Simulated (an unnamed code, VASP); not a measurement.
## Zn3SnO: VASP beside the unnamed code

Contents of INCAR:

```
PREC     = Accurate       # precision mode
ENCUT    = 600            # plane-wave cutoff, eV
EDIFF    = 1E-7           # SCF threshold, eV
ISMEAR   = 0              # smearing method
SIGMA    = 0.1            # smearing width, eV
LREAL    = F              # projectors in reciprocal space
LASPH    = T              # aspherical terms in the spheres
NELM     = 100            # most SCF steps
ALGO     = Normal         # electronic algorithm
ISIF     = 3              # what is computed and relaxed
LWAVE    = F              # write WAVECAR
LCHARG   = F              # write CHGCAR
GGA      = PE             # functional
IBRION   = 2              # ionic algorithm
NSW      = 90             # ionic steps
EDIFFG   = -0.04          # ionic threshold
```

File KPOINTS:

```
regular mesh
0
Gamma
  4 4 4
```

Contents of POSCAR:

```
Zn3SnO
1.0
    4.0899745100      0.0000000000      0.0000000000
    0.0000000000      4.0899745100      0.0000000000
    0.0000000000      0.0000000000      4.0899745100
Zn Sn O
3 1 1
Direct
    0.0000000000      0.5000000000      0.5000000000
    0.5000000000      0.0000000000      0.5000000000
    0.5000000000      0.5000000000      0.0000000000
    0.5000000000      0.5000000000      0.5000000000
    0.0000000000      0.0000000000      0.0000000000
```

Input for the unnamed code:

```yaml
crystal:
  lattice:
    - [4.08997451, 0.0, 0.0]
    - [0.0, 4.08997451, 0.0]
    - [0.0, 0.0, 4.08997451]
  atoms:
    - { symbol: Zn, position: [0.0, 0.5, 0.5] }
    - { symbol: Zn, position: [0.5, 0.0, 0.5] }
    - { symbol: Zn, position: [0.5, 0.5, 0.0] }
    - { symbol: Sn, position: [0.5, 0.5, 0.5] }
    - { symbol: O, position: [0.0, 0.0, 0.0] }
basis:
  ecutwfc: 420
kpoints:
  mp_grid: { grid: [4, 4, 4] }
hamiltonian:
  xc: pbe
scf:
  occupations: { method: gaussian, width: 0.1 }
  lower_state_search: "off"
output:
  forces: true
  stress: true
  eigenvalues: true
relax:
  adjacent_minimum: "off"
  f_tol: 0.04
  max_steps: 70
  cell: { stress_tol: 0.4 }
```

Change from the starting cell: species swapped into the Mn3GaC type (Pm-3m, No. 221).

Alike in both runs: task relaxation of cell and atoms; functional PBE; k mesh 4 × 4 × 4; occupations gaussian, width 0.1 eV; no spin polarisation.

|  | VASP | unnamed code |
| --- | --- | --- |
| version | VASP 6.6.1 | unnamed code |
| potentials or method | VASP PAW PBE potentials, release 64 (Zn, Sn_d, O), cutoff 600 eV | scalar-relativistic, plane waves, PAW |
| valence electrons in the cell | 56 | 56 |

VASP gave:

| Quantity | Value |
| --- | --- |
| gap on the k mesh at the Fermi level, each at its own relaxed structure (eV) | none |
| relaxed volume (Å³/atom) | 25.43 |
| relaxed length of the cell vector where the two differ most in proportion (Å) | 5.029 |

Question: What did the unnamed code give for the same quantities?

Answer: gap on the k mesh at the Fermi level, each at its own relaxed structure (eV): none; relaxed volume (Å³/atom): 26.33; relaxed length of the cell vector where the two differ most in proportion (Å): 5.087.

A gap of «none» marks a metal or a gap that the smearing closes.

The k mesh is coarse, so the values compare programs but aren't converged. Noted on VASP's run: the volume moved by over 15 %.

Time and hardware:

|  | VASP | unnamed code |
| --- | --- | --- |
| wall time | not given | 52 s |
| run on | 1 core | 1 thread |
| processor | Intel Xeon 8259CL | AMD EPYC (Zen 3) |
| launch command | `mpirun -np 1 vasp_std > vasp.out` | `dft run input.yaml --threads 1 --pin off --max-ram 2560MiB --backend cpu --events-out ev --progress --plain --runs-dir out` |

Each run was timed once on a shared host, so it is rough. The unnamed code's time covers its whole relaxation, of 10 steps. The unnamed code was a development build.
